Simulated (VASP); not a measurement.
Wanted: the native input for a VASP 6.6.1 run.

```
Task                   : single point
Functional             : BLYP
Potentials or basis    : VASP PAW PBE potentials, release 64 (Cr_pv)
Cutoff                 : 520 eV
k mesh                 : 12 × 12 × 12
Occupations            : fermi-dirac, width 0.1 eV
Spin                   : no spin polarisation
Dipole correction      : no
Further INCAR settings : ALGO = Normal; EDIFF = 1e-06; NBANDS = 19
```

The structure of Cr lies in POSCAR:

```
Cr
1.0
    0.0000000000      2.6881953909      2.6881953909
    2.6881953909      0.0000000000      2.6881953909
    2.6881953909      2.6881953909      0.0000000000
Cr
2
Direct
    0.1250000000      0.1250000000      0.1250000000
    0.8750000000      0.8750000000      0.8750000000
```

This cell differs from its parent crystal: volume scaled by 1.12.

The input as run:

INCAR

```
SYSTEM = Cr
AGGAC = 1.0 ; AGGAX = 1.0
ALDAC = 0.0 ; ALDAX = 1.0
ALGO = Normal ; EDIFF = 1E-6
ENCUT = 520 ; GGA = B5
ISIF = 2 ; ISMEAR = -1
LASPH = .True. ; LCHARG = .True.
LELF = .True. ; LREAL = .False.
LVHAR = .True. ; LWAVE = .False.
NBANDS = 19 ; NELM = 60
PREC = Accurate ; SIGMA = 0.1
```

KPOINTS

```
k-points
0
Gamma
  12 12 12
  0 0 0
```

Potentials or basis: VASP PAW PBE potentials, release 64 (Cr_pv).

Command:

```bash
$ cat potpaw_PBE.64/Cr_pv/POTCAR > POTCAR
$ mpirun -np 1 vasp_std > vasp.out
```

Results of the run:

```json
{
  "Pressure": "-8.3 GPa",
  "Band gap on the k mesh": "zero (band 12 reaches 5.42 eV, above the bottom of band 13 at 5.04 eV)"
}
```

Caveat: the PAW data sets were made with another functional, which shifts forces and pressure a little; the run has no spin polarisation.

Run time: 27 s on 1 thread of Intel(R) Xeon(R) 6975P-C (Granite Rapids) (shared host), peak memory 0.18 GiB.
